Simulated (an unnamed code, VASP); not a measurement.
One calculation of CuO2, two programs

```
CELL_PARAMETERS angstrom
1.41261 -5.21075 0.00000
1.41261 5.21075 0.00000
0.00000 0.00000 4.34342
ATOMIC_POSITIONS crystal
Cu 0.15974 0.81686 0.75384
Cu 0.83354 0.16394 0.25433
O 0.81198 0.22952 0.75555
O 0.19162 0.77231 0.26271
O 0.53789 0.42786 0.75115
O 0.44401 0.55108 0.25154
```

Change from the starting cell: atoms moved at random, drawn with an rms of 0.05 Å.

Alike in both runs: task single point; functional PBEsol; k mesh 10 × 10 × 6; occupations fermi-dirac, width 0.05 eV; no spin polarisation.

```csv
,VASP,unnamed code
version,VASP 6.6.1,unnamed code
potentials or method,"VASP PAW PBE potentials, release 64 (Cu, O)",unnamed-code PAW
plane-wave cutoff (eV),520,420
valence electrons in the cell,46,62
```

|  | VASP | unnamed code | unnamed code less VASP |
| --- | --- | --- | --- |
| gap on the k mesh at the Fermi level (eV) | none | none | - |
| pressure (GPa) | -6.6 | -7.5 | -0.90 |
| traceless stress, the component that is largest in VASP (GPa) | 3.38 | 3.23 | -0.144 |
| rms of the force components (eV/Å) | 0.461 | 0.463 | +0.0016 |

VASP's potentials were made for PBE, not for PBEsol. Atom by atom the forces differ by 0.064 eV/Å (rms over components). A gap of «none» marks a metal or a gap that the smearing closes. VASP's potentials hold 46 valence electrons a cell and the unnamed code's 62, so a difference there can come from the potentials and not from the codes.

Run times:

|  | VASP | unnamed code |
| --- | --- | --- |
| wall time | not given | 77 s |
| run on | 2 cores (one MPI rank each) | 1 thread |
| processor | Intel Xeon 6975P-C (Granite Rapids) | Intel Xeon at 2.3 GHz |
| launch command | `mpirun -np 2 vasp_std > vasp.out` | `dft run input.yaml --threads 1 --pin off --max-ram 3584MiB --backend cpu --events-out ev --progress --plain --runs-dir out` |

Each time is that of a single run on a host shared with other jobs, which can slow it. A run may also have computed things that aren't shown. The unnamed code was a development build.
